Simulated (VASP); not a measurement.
Wanted: the native input for a VASP 6.6.1 run.

| Item | Value |
| --- | --- |
| Task | single point |
| Functional | PBE |
| Potentials or basis | VASP PAW PBE potentials, release 64 (Cd, H) |
| Cutoff | 520 eV |
| k mesh | 6 × 6 × 6 |
| Occupations | gaussian, width 0.1 eV |
| Spin | no spin polarisation |
| Dipole correction | no |
| Further INCAR settings | ALGO = Fast; EDIFF = 1e-06; NBANDS = 14 |

The structure of CdH lies in POSCAR:

```
CdH
1.0
    1.8613476966      1.0746495937      2.2958732197
   -1.8613476966      1.0746495937      2.2958732197
    0.0000000000     -2.1492991873      2.2958732197
Cd H
1 1
Direct
    0.0000000000      0.0000000000      0.0000000000
    0.5000000000      0.5000000000      0.5000000000
```

One way to write it, as run:

INCAR

```
PREC = Accurate ; ENCUT = 520
EDIFF = 1E-6 ; ISMEAR = 0
SIGMA = 0.1 ; LREAL = False
LASPH = True ; NELM = 100
ALGO = Fast ; ISIF = 2
LWAVE = False ; LCHARG = False
GGA = PE ; NBANDS = 14
```

KPOINTS

```
regular mesh
0
Gamma
  6 6 6
```

Potentials or basis: VASP PAW PBE potentials, release 64 (Cd, H).

Run with:

```console
$ cat potpaw_PBE.64/Cd/POTCAR potpaw_PBE.64/H/POTCAR > POTCAR
$ mpirun -np 1 vasp_std > vasp.out
```

It gave:

- Pressure: 0.3 GPa
- Band gap on the k mesh: zero (an odd number of electrons rules out a gap without spin polarisation)

Caveat: an odd number of electrons without spin polarisation forces a metal; a magnetic or distorted state may lie lower.

Run time: 9.2 s on 1 thread of Oxide Virtual Turin-like Processor (shared host), peak memory 0.11 GiB.
